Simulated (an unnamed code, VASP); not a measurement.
# MgO: VASP beside the unnamed code

POSCAR

```
MgO
1.0
    3.2886533791      0.0000000000      0.0000000000
   -1.6443266895      2.8480573705      0.0000000000
    0.0000000000      0.0000000000     10.0667738086
Mg O
4 4
Direct
    0.0000000000      0.0000000000      0.0000000000
    0.3333333333      0.6666666667      0.2500000000
    0.6666666667      0.3333333333      0.5000000000
    0.3333333333      0.6666666667      0.7500000000
    0.0000000000      0.0000000000      0.1875000000
    0.3333333333      0.6666666667      0.4375000000
    0.6666666667      0.3333333333      0.6875000000
    0.3333333333      0.6666666667      0.9375000000
```

File INCAR.step1:

```
SYSTEM = MgO
PREC = Accurate
ENCUT = 600
ISMEAR = 0
SIGMA = 0.02
LREAL = .FALSE.
LASPH = .TRUE.
NELM = 100
GGA = PE
ALGO = Normal
EDIFF = 1E-4
LWAVE = .TRUE.
LCHARG = .FALSE.
```

The input INCAR.step2:

```
SYSTEM = MgO
PREC = Accurate
ENCUT = 600
EDIFF = 1E-6
ISMEAR = 0
SIGMA = 0.02
LREAL = .FALSE.
LASPH = .TRUE.
NELM = 100
ALGO = Normal
ISIF = 3
LWAVE = .FALSE.
LCHARG = .FALSE.
METAGGA = R2SCAN
LMIXTAU = .TRUE.
IBRION = 2
NSW = 65
EDIFFG = -0.01
ISTART = 1
```

File KPOINTS:

```
Automatic mesh
0
G
  9 9 2
  0 0 0
```

Input for the unnamed code:

```yaml
crystal:
  lattice:
    - [3.2886533791, 0.0, 0.0]
    - [-1.6443266895, 2.8480573705, 0.0]
    - [0.0, 0.0, 10.0667738086]
  atoms:
    - { symbol: Mg, position: [0.0, 0.0, 0.0] }
    - { symbol: O, position: [0.0, 0.0, 0.1875] }
    - { symbol: Mg, position: [0.3333333333, 0.6666666667, 0.25] }
    - { symbol: O, position: [0.3333333333, 0.6666666667, 0.4375] }
    - { symbol: Mg, position: [0.6666666667, 0.3333333333, 0.5] }
    - { symbol: O, position: [0.6666666667, 0.3333333333, 0.6875] }
    - { symbol: Mg, position: [0.3333333333, 0.6666666667, 0.75] }
    - { symbol: O, position: [0.3333333333, 0.6666666667, 0.9375] }
basis:
  ecutwfc: 500
kpoints:
  mp_grid: { grid: [9, 9, 2] }
hamiltonian:
  xc: r2scan
scf:
  occupations: { method: gaussian, width: 0.02 }
output:
  forces: true
  stress: true
  eigenvalues: true
  populations: true
relax:
  adjacent_minimum: "off"
  f_tol: 0.01
  max_steps: 45
  cell: { stress_tol: 0.05 }
```

Alike in both runs: task relaxation of cell and atoms; functional r2SCAN; k mesh 9 × 9 × 2; occupations gaussian, width 0.02 eV; no spin polarisation.

|  | VASP | unnamed code |
| --- | --- | --- |
| version | VASP 6.6.1 | unnamed code |
| potentials or method | VASP PAW PBE potentials, release 64 (Mg, O) | scalar-relativistic, plane waves, PAW |
| plane-wave cutoff (eV) | 600 | 500 |
| valence electrons in the cell | 32 | 64 |

```tsv
	VASP	unnamed code	unnamed code less VASP
gap on the k mesh at the Fermi level, each at its own relaxed structure (eV)	4.33	4.31	-0.021
relaxed volume (Å³/atom)	11.80	11.86	+0.067
```

VASP's potentials were made for PBE, not for r2SCAN. VASP's potentials hold 32 valence electrons a cell and the unnamed code's 64, so a difference there can come from the potentials and not from the codes.

Run times:

- unnamed code: 121 s of wall time on 1 thread of an Arm Neoverse V1, started by `dft run input.yaml --threads 1 --pin off --max-ram 2560MiB --backend cpu --events-out ev --progress --plain --runs-dir out`.

Each run was timed once on a host shared with other jobs, which can slow it. The unnamed code's time covers its whole relaxation, of 6 steps. The unnamed code was a development build. These times show the scale of the cost.
